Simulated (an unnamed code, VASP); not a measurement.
Two plane-wave programs on BaTiO3

File POSCAR:

```
BaTiO3
1.0
    4.1535916700      0.0000000000      0.0000000000
    0.0000000000      4.1535916700      0.0000000000
    0.0000000000      0.0000000000      5.0356130000
Ba Ti O
1 1 3
Direct
    0.0000000000      0.0000000000      0.0000000000
    0.5000000000      0.5000000000      0.5000000000
    0.0000000000      0.5000000000      0.5000000000
    0.5000000000      0.0000000000      0.5000000000
    0.0000000000      0.0000000000      0.5000000000
```

File INCAR.step1:

```
SYSTEM = BaTiO3
ALGO = Normal ; EDIFF = 1E-5
ENCUT = 660 ; GGA = PE
GGA_COMPAT = .FALSE. ; ISMEAR = -1
LASPH = .TRUE. ; LCHARG = .FALSE.
LREAL = .FALSE. ; LWAVE = .TRUE.
NBANDS = 28 ; NELM = 120
PREC = Accurate ; SIGMA = 0.05
```

File INCAR.step2:

```
SYSTEM = BaTiO3
ALGO = Normal ; EDIFF = 1E-6
ENCUT = 660 ; GGA_COMPAT = .FALSE.
ISIF = 2 ; ISMEAR = -1
ISTART = 1 ; LASPH = .TRUE.
LCHARG = .FALSE. ; LMIXTAU = .TRUE.
LREAL = .FALSE. ; LWAVE = .FALSE.
METAGGA = R2SCAN ; NBANDS = 28
NELM = 120 ; PREC = Accurate
SIGMA = 0.05
```

File KPOINTS:

```
k-points
0
G
  6 6 4
  0 0 0
```

Input for the unnamed code:

```yaml
crystal:
  lattice:
    - [4.15359167, 0.0, 0.0]
    - [0.0, 4.15359167, 0.0]
    - [0.0, 0.0, 5.035613]
  atoms:
    - { symbol: Ba, position: [0.0, 0.0, 0.0] }
    - { symbol: Ti, position: [0.5, 0.5, 0.5] }
    - { symbol: O, position: [0.0, 0.5, 0.5] }
    - { symbol: O, position: [0.5, 0.0, 0.5] }
    - { symbol: O, position: [0.0, 0.0, 0.5] }
basis:
  ecutwfc: 625.861883657724
kpoints:
  mp_grid:
    grid: [6, 6, 4]
hamiltonian:
  xc: r2scan
scf:
  occupations:
    method: fermi_dirac
    width: 0.05
output:
  stress: true
```

Alike in both runs: task single point; functional r2SCAN; k mesh 6 × 6 × 4; occupations fermi-dirac, width 0.05 eV; no spin polarisation.

|  | VASP | unnamed code |
| --- | --- | --- |
| version | VASP 6.6.1 | unnamed code |
| potentials or method | VASP PAW PBE potentials, release 64 (Ba_sv, Ti_sv, O), cutoff 660 eV | plane waves, PAW |
| valence electrons in the cell | 40 | 40 |

```csv
,VASP,unnamed code,unnamed code less VASP
pressure (GPa),-4.0,-5.0,-1.02
"traceless stress, the component that is largest in VASP (GPa)",2.15,0.71,-1.446
```

VASP's potentials were made for PBE, not for r2SCAN.

Neither program's run includes spin-orbit coupling.
